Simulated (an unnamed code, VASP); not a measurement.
One calculation of TaN, two programs

```xyz
2
Lattice="0.0000 2.1109 2.3219 2.1109 0.0000 2.3219 2.1109 2.1109 0.0000" Properties=species:S:1:pos:R:3 pbc="T T T"
Ta    2.1109    2.1109    2.3219
N     0.0000    0.0000    0.0000
```

Alike in both runs: task single point; functional PBEsol; k mesh 20 × 20 × 20; occupations gaussian, width 0.15 eV; no spin polarisation.

|  | VASP | unnamed code |
| --- | --- | --- |
| version | VASP 6.6.1 | unnamed code |
| potentials or method | VASP PAW PBE potentials, release 64 (Ta_sv_GW, N) | scalar-relativistic, plane waves, PAW |
| plane-wave cutoff (eV) | 700 | 420 |
| valence electrons in the cell | 18 | 18 |

The unnamed code gave:

```
gap on the k mesh at the Fermi level (eV)                     : none
pressure (GPa)                                                : 12.5
traceless stress, the component that is largest in VASP (GPa) : -29.31
```

Q: Which values does VASP return?

A: gap on the k mesh at the Fermi level (eV): none; pressure (GPa): 12.6; traceless stress, the component that is largest in VASP (GPa): -29.47.

VASP's potentials were made for PBE, not for PBEsol. A gap of «none» marks a metal or a gap that the smearing closes.

Neither program's run includes spin-orbit coupling.

Run times:

|  | VASP | unnamed code |
| --- | --- | --- |
| wall time | not given | 22 s |
| run on | 1 core | 1 thread |
| processor | Intel Xeon Platinum 8259CL (Skylake/Cascade Lake) | Intel Xeon at 2.5 GHz (Skylake/Cascade Lake) |
| launch command | `mpirun -np 1 vasp_std > vasp.out` | `dft run input.yaml --threads 1 --pin off --max-ram 2560MiB --backend cpu --events-out ev --progress --plain --runs-dir out` |

Each time is that of a single run on a shared host, so it is rough. A run may also have computed things that aren't shown. The unnamed code was a development build. These times show the scale of the cost.
